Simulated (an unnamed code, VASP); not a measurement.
## YAl3: VASP beside the unnamed code

```
Y Al
1.0
     4.18283   -0.01397    0.04979
    -0.01397    4.22487    0.03630
     0.04979    0.03630    4.30528
Y Al
1 3
Direct
  0.96793 0.99249 0.00807
  0.00110 0.50381 0.49907
  0.47812 0.49656 0.00031
  0.47723 0.98940 0.48936
```

Alike in both runs: task single point; functional r2SCAN; k mesh 4 × 4 × 4; occupations fermi-dirac, width 0.15 eV; no spin polarisation.

```csv
,VASP,unnamed code
version,VASP 6.6.1,unnamed code
potentials or method,"VASP PAW PBE potentials, release 64 (Y_sv, Al), cutoff 520 eV","plane waves, PAW"
valence electrons in the cell,20,20
```

|  | VASP | unnamed code | unnamed code less VASP |
| --- | --- | --- | --- |
| pressure (GPa) | 1.3 | 1.4 | +0.14 |
| traceless stress, the component that is largest in VASP (GPa) | -1.54 | -1.54 | -0.003 |
| rms of the force components (eV/Å) | 0.351 | 0.352 | +0.0001 |

VASP's potentials were made for PBE, not for r2SCAN. Atom by atom the forces differ by 0.001 eV/Å (rms over components). The unnamed code's warnings: stress scf threshold loose.

The k mesh is coarse, so the values compare programs but aren't converged.

Time and hardware:

- unnamed code: 15 s of wall time on 1 thread of an Arm Neoverse V1.

Each run was timed once on a host shared with other jobs, which can slow it. A run may also have computed things that aren't shown. The unnamed code was a development build. These times show the scale of the cost.
